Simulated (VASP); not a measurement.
# BaF2 (Fm-3m) in VASP: relaxation of cell and atoms with PBEsol

Aim: the relaxation of cell and atoms of BaF2 with PBEsol.

Program: VASP 6.6.1. These are calculated values, not measurements. Logs are shortened: lines on timing, memory, paths and dates and some standing lists are left out, and cuts for length are marked.

**1. The cell of the first run**

It takes space group Fm-3m (No. 225, cubic). The conventional cell has a = 6.138 Å, b = 6.138 Å, c = 6.138 Å, α = 90.00°, β = 90.00°, γ = 90.00°. Ba (site symmetry m-3m) has 8 F at 2.66 Å within 3.5 Å. F (site symmetry -43m) has 4 Ba at 2.66 Å and 6 F at 3.07 Å within 3.5 Å.

**2. Relaxation of cell and atoms, PBEsol, target pressure 15 GPa, at which the enthalpy is minimised**

The input, INCAR:

```
SYSTEM = BaF2
ALGO = Normal
EDIFF = 1E-7
EDIFFG = -0.002
ENCUT = 1350
GGA = PS
GGA_COMPAT = .False.
IBRION = 2
ISIF = 3
ISMEAR = 0
LASPH = .True.
LCHARG = .False.
LREAL = .False.
LWAVE = .False.
NELM = 120
NELMIN = 4
NSW = 100
PREC = Accurate
PSTRESS = 150.0
SIGMA = 0.01
```

The input, KPOINTS:

```
k-points
0
Gamma
  6 6 6
  0 0 0
```

The input, POSCAR:

```
BaF2
1.0
    0.0000000000      3.0688948143      3.0688948143
    3.0688948143      0.0000000000      3.0688948143
    3.0688948143      3.0688948143      0.0000000000
Ba F
1 2
Direct
    0.0000000000      0.0000000000      0.0000000000
    0.2500000000      0.2500000000      0.2500000000
    0.7500000000      0.7500000000      0.7500000000
```

Potentials or basis: VASP PAW PBE potentials, release 64 (Ba_sv, F_h).

On the command line:

```sh
$ cat potpaw_PBE.64/Ba_sv/POTCAR potpaw_PBE.64/F_h/POTCAR > POTCAR
$ mpirun -np 1 vasp_std > vasp.out
```

OUTCAR:

```text
SYSTEM = BaF2
   EDIFF = 1E-7
   EDIFFG = -0.002
   ENCUT = 1350
   GGA = PS
   IBRION = 2
   ISIF = 3
   ISMEAR = 0
   LASPH = .True.
   LREAL = .False.
   NELM = 120
   NELMIN = 4
   NSW = 100
   PREC = Accurate
   PSTRESS = 150.0

 ion  position               nearest neighbor table
   1  0.000  0.000  0.000-   3 2.66   3 2.66   3 2.66   2 2.66   3 2.66   2 2.66   2 2.66   2 2.66

   2  0.250  0.250  0.250-   1 2.66   1 2.66   1 2.66   1 2.66
   3  0.750  0.750  0.750-   1 2.66   1 2.66   1 2.66   1 2.66

  LATTYP: Found a face centered cubic cell.
 ALAT       =     6.1377896286

  Lattice vectors:

 A1 = (   0.0000000000,   3.0688948143,   3.0688948143)
 A2 = (   3.0688948143,   0.0000000000,   3.0688948143)
 A3 = (   3.0688948143,   3.0688948143,   0.0000000000)

Analysis of symmetry for initial positions (statically):
=====================================================================
 Subroutine PRICEL returns:
 Original cell was already a primitive cell.

 Routine SETGRP: Setting up the symmetry group for a
 face centered cubic supercell.

 Subroutine GETGRP returns: Found 48 space group operations
 (whereof 48 operations were pure point group operations)
 out of a pool of 48 trial point group operations.

The static configuration has the point symmetry O_h .

Analysis of symmetry for dynamics (positions and initial velocities):
=====================================================================
 Subroutine PRICEL returns:
 Original cell was already a primitive cell.

 Routine SETGRP: Setting up the symmetry group for a
 face centered cubic supercell.

 Subroutine GETGRP returns: Found 48 space group operations
 (whereof 48 operations were pure point group operations)
 out of a pool of 48 trial point group operations.

The dynamic configuration has the point symmetry O_h .

 Subroutine INISYM returns: Found 48 space group operations
 (whereof 48 operations are pure point group operations),
 and found     1 'primitive' translations

----------------------------------------------------------------------------------------

                                     Primitive cell

  volume of cell :      57.8064

  direct lattice vectors                    reciprocal lattice vectors
     0.000000000  3.068894814  3.068894814    -0.162925102  0.162925102  0.162925102
     3.068894814  0.000000000  3.068894814     0.162925102 -0.162925102  0.162925102
     3.068894814  3.068894814  0.000000000     0.162925102  0.162925102 -0.162925102

  length of vectors
     4.340072668  4.340072668  4.340072668     0.282194554  0.282194554  0.282194554

  position of ions in fractional coordinates (direct lattice)
     0.000000000  0.000000000  0.000000000
     0.250000000  0.250000000  0.250000000
     0.750000000  0.750000000  0.750000000

  ion indices of the primitive-cell ions
   primitive index   ion index
                 1           1
                 2           2
                 3           3

----------------------------------------------------------------------------------------

 KPOINTS: k-points

Automatic generation of k-mesh.
 Grid dimensions read from file:
 generate k-points for:    6    6    6

 Generating k-lattice:

  Cartesian coordinates                     Fractional coordinates (reciprocal lattice)
    -0.027154184  0.027154184  0.027154184     0.166666667  0.000000000  0.000000000
     0.027154184 -0.027154184  0.027154184     0.000000000  0.166666667  0.000000000
     0.027154184  0.027154184 -0.027154184     0.000000000  0.000000000  0.166666667

  Length of vectors
     0.047032426  0.047032426  0.047032426

  Shift w.r.t. Gamma in fractional coordinates (k-lattice)
     0.000000000  0.000000000  0.000000000

 Subroutine IBZKPT returns following result:
 ===========================================

 Found     16 irreducible k-points:

 Following reciprocal coordinates:
            Coordinates               Weight
  0.000000  0.000000  0.000000      1.000000
  0.166667  0.000000  0.000000      8.000000
  0.333333  0.000000  0.000000      8.000000
  0.500000  0.000000  0.000000      4.000000
  0.166667  0.166667  0.000000      6.000000
  0.333333  0.166667  0.000000     24.000000
[... 8 lines left out ...]
 -0.333333  0.333333  0.166667     24.000000
 -0.333333  0.500000  0.166667     12.000000
   k-points           NKPTS =     16   k-points in BZ     NKDIM =     16   number of bands    NBANDS=     16
   number of dos      NEDOS =    301   number of ions     NIONS =      3
   total plane-waves  NPLWV = 157464
   dimension x,y,z NGX =    54 NGY =   54 NGZ =   54
   dimension x,y,z NGXF=   108 NGYF=  108 NGZF=  108
   ions per type =               1   2
   NGX,Y,Z   is equivalent  to a cutoff of  20.68, 20.68, 20.68 a.u.
   NGXF,Y,Z  is equivalent  to a cutoff of  41.37, 41.37, 41.37 a.u.
 SYSTEM =  BaF2
   PREC   = accura    normal or accurate (medium, high low for compatibility)
   ISTART =      0    job   : 0-new  1-cont  2-samecut
   ICHARG =      2    charge: 1-file 2-atom 10-const
   ISPIN  =      1    spin polarized calculation?
   LNONCOLLINEAR =      F non collinear calculations
   LSORBIT =      F    spin-orbit coupling
   LASPH  =      T    aspherical Exc in radial PAW
   ENCUT  = 1350.0 eV  99.22 Ry    9.96 a.u.  13.00 13.00 13.00*2*pi/ulx,y,z
   NELM   =    120;   NELMIN=  4; NELMDL= -5     # of ELM steps
   EDIFF  = 0.1E-06   stopping-criterion for ELM
   LREAL  =      F    real-space projection
   EDIFFG = -.2E-02   stopping-criterion for IOM
   NSW    =    100    number of steps for IOM
   IBRION =      2    ionic relax: 0-MD 1-quasi-New 2-CG
   NFREE  =      1    steps in history (QN), initial steepest desc. (CG)
   ISIF   =      3    stress and relaxation
   ISYM   =      2    0-nonsym 1-usesym 2-fastsym
   POTIM  = 0.5000    time-step for ionic-motion
   TEBEG  =    0.0;   TEEND  =   0.0 temperature during run
   PSTRESS=  150.0 pullay stress
   NELECT =      24.0000    total number of electrons
   NUPDOWN=      -1.0000    fix difference up-down
   EMIN   =  10.00;   EMAX   =-10.00  energy-range for DOS
   EFERMI =   0.00;   METHOD = LEGACY
   ISMEAR =     0;   SIGMA  =   0.01  broadening in eV -4-tet -1-fermi 0-gaus
   EFERMI_NEDOS =   21; number of points for ismear=-14 and -15
   IALGO  =     38    algorithm
   IMIX   =      4    mixing-type and parameters
     AMIX     =   0.40;   BMIX     =  1.00
     AMIX_MAG =   1.60;   BMIX_MAG =  1.00
  volume/ion in A,a.u.               =      19.27       130.03
  Fermi-wavevector in a.u.,A,eV,Ry     =   1.221293  2.307909 20.293863  1.491557
  Thomas-Fermi vector in A             =   2.356480
   LORBIT       =      0    0 simple, 1 ext, 2 COOP (PROOUT), +10 PAW based schemes
   GGA     = PS    functional components
   LHFCALC =     F    Hartree Fock is set to
   AEXX    =    0.0000 exact exchange contribution
   IVDW    =     0    specifies the selected vdW correction
   LEPSILON=     F    determine dielectric tensor
   LRPA    =     F    only Hartree local field effects (RPA)
 conjugate gradient relaxation of ions
 non-spin polarized calculation
 Gauss-broadening in eV      SIGMA  =   0.01
  energy-cutoff  :     1350.00
  volume of cell :       57.81
 maximum number of plane-waves:      6532
 NGX is ok and might be reduce to    54

--------------------------------------- Ionic step        1  -------------------------------------------

 number of electron      23.9999999 magnetization

 Free energy of the ion-electron system (eV)
  ---------------------------------------------------
  ext. energy  EPLUGINS =         0.00000000
  ---------------------------------------------------
  free energy    TOTEN  =       -17.64762632 eV

  energy without entropy =      -17.64762632  energy(sigma->0) =      -17.64762632

 E-fermi :  -1.7176     XC(G=0):  -9.0572

 val. band max:       -1.7840388583   @ k =  -0.1667   0.1667   0.0000
 cond. band min:       4.9905852864   @ k =   0.0000   0.0000   0.0000
 fundamental gap:      6.7746241447
 Fermi energy:        -1.7175796577

 k-point     1 :       0.0000    0.0000    0.0000
  band No.  band energies     occupation
      1     -24.7710      2.00000
      2     -20.6238      2.00000
      3     -20.5369      2.00000
      4      -9.5530      2.00000
      5      -9.5530      2.00000
      6      -9.5530      2.00000
[... 8 lines left out ...]
     15       7.4523      0.00000
     16       9.8041      0.00000

 k-point     2 :       0.1667    0.0000    0.0000
  band No.  band energies     occupation
      1     -24.7112      2.00000
      2     -20.6568      2.00000
      3     -20.6094      2.00000
      4      -9.6078      2.00000
      5      -9.6015      2.00000
      6      -9.6015      2.00000
[... 8 lines left out ...]
     15       7.4439      0.00000
     16       9.4761      0.00000
[... 286 lines left out ...]
 POSITION                                       TOTAL-FORCE (eV/Angst)
 -----------------------------------------------------------------------------------
      0.00000      0.00000      0.00000         0.000000      0.000000      0.000000
      1.53445      1.53445      1.53445         0.000000      0.000000      0.000000
      4.60334      4.60334      4.60334        -0.000000     -0.000000     -0.000000
 -----------------------------------------------------------------------------------
    total drift:                                0.000000      0.000000      0.000000

  FREE ENERGIE OF THE ION-ELECTRON SYSTEM (eV)
  ---------------------------------------------------
  free  energy   TOTEN  =       -17.6476263211 eV

  energy  without entropy=      -17.6476263211  energy(sigma->0) =      -17.64762632

  enthalpy is  TOTEN    =       -12.2356400985 eV   P V=        5.4119862226

--------------------------------------- Ionic step        2  -------------------------------------------

 number of electron      24.0000002 magnetization

 E-fermi :  -0.0923     XC(G=0): -10.3272

 val. band max:       -0.2320458620   @ k =   0.5000   0.3333   0.1667
 cond. band min:       7.1336483100   @ k =   0.5000   0.5000   0.0000
 fundamental gap:      7.3656941720
 Fermi energy:        -0.0923020904

 k-point     1 :       0.0000    0.0000    0.0000
  band No.  band energies     occupation
      1     -23.4836      2.00000
      2     -19.7715      2.00000
      3     -18.7732      2.00000
      4      -7.3752      2.00000
      5      -7.3752      2.00000
      6      -7.3752      2.00000
[... 8 lines left out ...]
     15       9.6244      0.00000
     16      13.3973      0.00000

 k-point     2 :       0.1667    0.0000    0.0000
  band No.  band energies     occupation
      1     -23.3097      2.00000
      2     -19.8342      2.00000
      3     -19.0129      2.00000
      4      -7.5323      2.00000
      5      -7.5134      2.00000
      6      -7.5134      2.00000
[... 8 lines left out ...]
     15       9.6507      0.00000
     16      12.9662      0.00000
[... 403 lines left out ...]
 POSITION                                       TOTAL-FORCE (eV/Angst)
 -----------------------------------------------------------------------------------
      2.92577      2.92577     -0.00000         0.000000      0.000000      0.000000
      1.46289      1.46289      1.46289        -0.000000     -0.000000     -0.000000
      4.38866      4.38866      4.38866         0.000000      0.000000      0.000000
 -----------------------------------------------------------------------------------
    total drift:                                0.000000      0.000000      0.000000

  FREE ENERGIE OF THE ION-ELECTRON SYSTEM (eV)
  ---------------------------------------------------
  free  energy   TOTEN  =       -17.3019634575 eV

  energy  without entropy=      -17.3019634575  energy(sigma->0) =      -17.30196346

  enthalpy is  TOTEN    =       -12.6124118681 eV   P V=        4.6895515895

--------------------------------------- Ionic step        6  -------------------------------------------

 number of electron      23.9999999 magnetization

 Free energy of the ion-electron system (eV)
  ---------------------------------------------------
  ext. energy  EPLUGINS =         0.00000000
  ---------------------------------------------------
  free energy    TOTEN  =       -17.29857598 eV

  energy without entropy =      -17.29857598  energy(sigma->0) =      -17.29857598

 E-fermi :  -0.9577     XC(G=0):  -9.7731

 val. band max:       -1.0108584521   @ k =   0.5000   0.3333   0.1667
 cond. band min:       6.3313966433   @ k =   0.0000   0.0000   0.0000
 fundamental gap:      7.3422550954
 Fermi energy:        -0.9577484593

 k-point     1 :       0.0000    0.0000    0.0000
  band No.  band energies     occupation
      1     -23.9282      2.00000
      2     -20.1690      2.00000
      3     -19.6939      2.00000
      4      -8.3219      2.00000
      5      -8.3219      2.00000
      6      -8.3219      2.00000
[... 8 lines left out ...]
     15       8.6573      0.00000
     16      11.7565      0.00000

 k-point     2 :       0.1667    0.0000    0.0000
  band No.  band energies     occupation
      1     -23.8081      2.00000
      2     -20.2156      2.00000
      3     -19.8508      2.00000
      4      -8.4212      2.00000
      5      -8.4111      2.00000
      6      -8.4111      2.00000
[... 8 lines left out ...]
     15       8.6647      0.00000
     16      11.3717      0.00000
[... 277 lines left out ...]
 VOLUME and BASIS-vectors are now :
 -----------------------------------------------------------------------------
  energy-cutoff  :     1350.00
  volume of cell :       50.05
      direct lattice vectors                 reciprocal lattice vectors
    -0.000000000  2.925064766  2.925064766    -0.170936386  0.170936386  0.170936386
     2.925064766 -0.000000000  2.925064766     0.170936386 -0.170936386  0.170936386
     2.925064766  2.925064766 -0.000000000     0.170936386  0.170936386 -0.170936386

 POSITION                                       TOTAL-FORCE (eV/Angst)
 -----------------------------------------------------------------------------------
     -0.00000      2.92506      2.92506         0.000000     -0.000000      0.000000
      1.46253      1.46253      1.46253        -0.000000     -0.000000     -0.000000
      4.38760      4.38760      4.38760         0.000000      0.000000      0.000000
 -----------------------------------------------------------------------------------
    total drift:                                0.000000      0.000000      0.000000

  FREE ENERGIE OF THE ION-ELECTRON SYSTEM (eV)
  ---------------------------------------------------
  free  energy   TOTEN  =       -17.2985759774 eV

  energy  without entropy=      -17.2985759774  energy(sigma->0) =      -17.29857598

  enthalpy is  TOTEN    =       -12.6124157711 eV   P V=        4.6861602063

 reached required accuracy - stopping structural energy minimisation
```

Wall time 4.3 min (1 thread of Intel Xeon Platinum 8559C (Emerald Rapids), shared host); peak memory 0.5 GiB.

Results:

```
Free energy                                                : -17.2986 eV
Relaxed volume                                             : 16.68 Å³/atom
Relaxed cell                                               : a = 4.137 Å, b = 4.137 Å, c = 4.137 Å, α = 60.00°, β = 60.00°, γ = 60.00°
Space group after relaxing (to 0.1 Å)                      : Fm-3m (No. 225)
Energy change on relaxing (the run minimises the enthalpy) : +116.4 meV/atom
Ionic steps                                                : 6
Pressure after relaxing                                    : 15.0 GPa
Band gap on the k mesh                                     : 7.34 eV (least direct gap 7.54 eV)
```

Step by step:
```tsv
step	energy change (eV)	largest force (eV/Å)	pressure (GPa)	volume (Å³)
1	0.0000	0.0000	1.17	57.81
2	1.0727	0.0000	32.21	44.98
3	0.3392	0.0000	14.73	50.16
4	0.3527	0.0000	15.11	50.01
5	0.3457	0.0000	14.91	50.09
6	0.3491	0.0000	15.01	50.05
```

Final structure:
```
CELL_PARAMETERS angstrom
0.00000 2.92506 2.92506
2.92506 0.00000 2.92506
2.92506 2.92506 0.00000
ATOMIC_POSITIONS crystal
Ba 0.00000 0.00000 0.00000
F 0.25000 0.25000 0.25000
F 0.75000 0.75000 0.75000
```

Caveat: the cell is relaxed towards a set pressure, so the run minimises the enthalpy, not the energy; the PAW data sets were made with another functional, which shifts forces and pressure a little; spin-orbit coupling is left out, which moves the levels of the heavy elements.
